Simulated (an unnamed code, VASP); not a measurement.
YF6: VASP beside the unnamed code

INCAR

```
PREC = Accurate
ENCUT = 800
EDIFF = 1E-6
ISMEAR = 0
SIGMA = 0.1
LREAL = F
LASPH = T
NELM = 300
ALGO = All
ISIF = 2
LWAVE = F
LCHARG = F
ISPIN = 2
MAGMOM = 0 1 1 1 1 1 1
LORBIT = 11
LMAXMIX = 4
GGA = PE
NBANDS = 40
GGA_COMPAT = F
ISEARCH = 1
KPAR = 4
```

File KPOINTS:

```
Automatic mesh
0
Gamma
  4 4 4
```

POSCAR

```
YF6
1.0
    6.0593913400      0.0000000000      0.0000000000
    0.0000000000      6.0593913400      0.0000000000
    0.0000000000      0.0000000000      4.2846367000
Y F
1 6
Direct
    0.0000000000      0.0000000000      0.0000000000
    0.0000000000      0.0000000000      0.5000000000
    0.5000000000      0.5000000000      0.5000000000
    0.2500000000      0.2500000000      0.0000000000
    0.7500000000      0.7500000000      0.0000000000
    0.2500000000      0.7500000000      0.0000000000
    0.7500000000      0.2500000000      0.0000000000
```

Input for the unnamed code:

```yaml
crystal:
  lattice:
    - [6.05939134, 0.0, 0.0]
    - [0.0, 6.05939134, 0.0]
    - [0.0, 0.0, 4.2846367]
  atoms:
    - { symbol: "Y", position: [0.0, 0.0, 0.0] }
    - { symbol: F, position: [0.0, 0.0, 0.5], spin: 1.0 }
    - { symbol: F, position: [0.5, 0.5, 0.5], spin: 1.0 }
    - { symbol: F, position: [0.25, 0.25, 0.0], spin: 1.0 }
    - { symbol: F, position: [0.75, 0.75, 0.0], spin: 1.0 }
    - { symbol: F, position: [0.25, 0.75, 0.0], spin: 1.0 }
    - { symbol: F, position: [0.75, 0.25, 0.0], spin: 1.0 }
basis:
  ecutwfc: 420
kpoints:
  mp_grid: { grid: [4, 4, 4] }
hamiltonian:
  xc: pbe
scf:
  occupations: { method: gaussian, width: 0.1 }
  lower_state_search: "off"
output:
  forces: true
  stress: true
  eigenvalues: true
  populations: true
magnetization:
  spin_polarized: true
```

Change from the starting cell: ordered vacancies on the cation sites of rhenium trioxide (P4/mmm, No. 123).

Alike in both runs: task single point; functional PBE; k mesh 4 × 4 × 4; occupations gaussian, width 0.1 eV; collinear spin.

|  | VASP | unnamed code |
| --- | --- | --- |
| version | VASP 6.6.1 | unnamed code |
| potentials or method | VASP PAW PBE potentials, release 64 (Y_sv, F) | scalar-relativistic, plane waves, PAW |
| plane-wave cutoff (eV) | 800 | 420 |
| valence electrons in the cell | 53 | 53 |

|  | VASP | unnamed code | unnamed code less VASP |
| --- | --- | --- | --- |
| gap on the k mesh at the Fermi level (eV) | none | none | - |
| pressure (GPa) | 1.5 | 1.5 | +0.08 |
| traceless stress, the component that is largest in VASP (GPa) | 0.66 | 0.70 | +0.040 |
| rms of the force components (eV/Å) | 0.278 | 0.271 | -0.0072 |
| net moment per atom (μB) | 0.43 | 0.43 | 0.000 |
| size of the moment on the site where the two differ most (μB) | 0.91 | 1.04 | +0.130 |

Site moments also hang on the region over which each program counts them. Atom by atom the forces differ by 0.007 eV/Å (rms over components). A gap of «none» marks a metal or a gap that the smearing closes. With one functional, cell and mesh, what is left measures potentials, basis and numerics.

The k mesh is coarse, so the values compare programs but aren't converged.

How long it took:

- unnamed code: 50 s of wall time on 1 thread of an Intel Xeon at 2.7 GHz, started by `dft run input.yaml --threads 1 --pin off --max-ram 2560MiB --backend cpu --events-out ev --progress --plain --runs-dir out`.

Each run was timed once on a host shared with other jobs, which can slow it. A time includes anything else that the run computed. The unnamed code was a development build. These times show the scale of the cost.
